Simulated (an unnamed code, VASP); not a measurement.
AlGa2Sb3 in VASP and in the unnamed code

```xyz
6
Lattice="4.3974 0.0000 0.0000 -2.1987 3.8083 0.0000 0.0000 0.0000 10.7671" Properties=species:S:1:pos:R:3 pbc="T T T"
Al    0.0000    2.5388    4.4827
Ga    0.0000    0.0000    8.0799
Ga    2.1987    1.2694    0.8934
Sb    0.0000    0.0000   -0.0001
Sb    0.0000    2.5388    7.1811
Sb    2.1987    1.2694    3.5890
```

Alike in both runs: functional PBE; k mesh 12 × 12 × 4; occupations gaussian, width 0.01 eV; no spin polarisation.

The unnamed code relaxed the structure, and its values are those at the end. VASP's run is a single point on that final structure, the one shown.

|  | VASP | unnamed code |
| --- | --- | --- |
| version | VASP 6.6.1 | unnamed code |
| potentials or method | VASP PAW PBE potentials, release 64 (Al, Ga_d, Sb), cutoff 520 eV | scalar-relativistic, plane waves, PAW |
| valence electrons in the cell | 44 | 74 |

VASP gave:

| Quantity | Value |
| --- | --- |
| gap on the k mesh at the Fermi level (eV) | 0.06 |
| least direct gap on the mesh (eV) | 0.06 |
| pressure (GPa) | 0.1 |
| rms of the force components (eV/Å) | 0.003 |

Question: Estimate the unnamed code's values.

Answer: gap on the k mesh at the Fermi level (eV): 0.06; least direct gap on the mesh (eV): 0.06; pressure (GPa): 0.0; rms of the force components (eV/Å): 0.001.

VASP's potentials hold 44 valence electrons a cell and the unnamed code's 74, so a difference there can come from the potentials and not from the codes.

Neither program's run includes spin-orbit coupling.

Time and hardware:

- unnamed code: 243 s of wall time on 1 thread of an Intel Xeon at 2.7 GHz, started by `dft run input.yaml --threads 1 --pin off --max-ram 2560MiB --backend cpu --events-out ev --progress --plain --runs-dir out`.

Each time is that of a single run on a shared host, so it is rough. The unnamed code's time covers its whole relaxation, of 4 steps. The unnamed code was a development build.
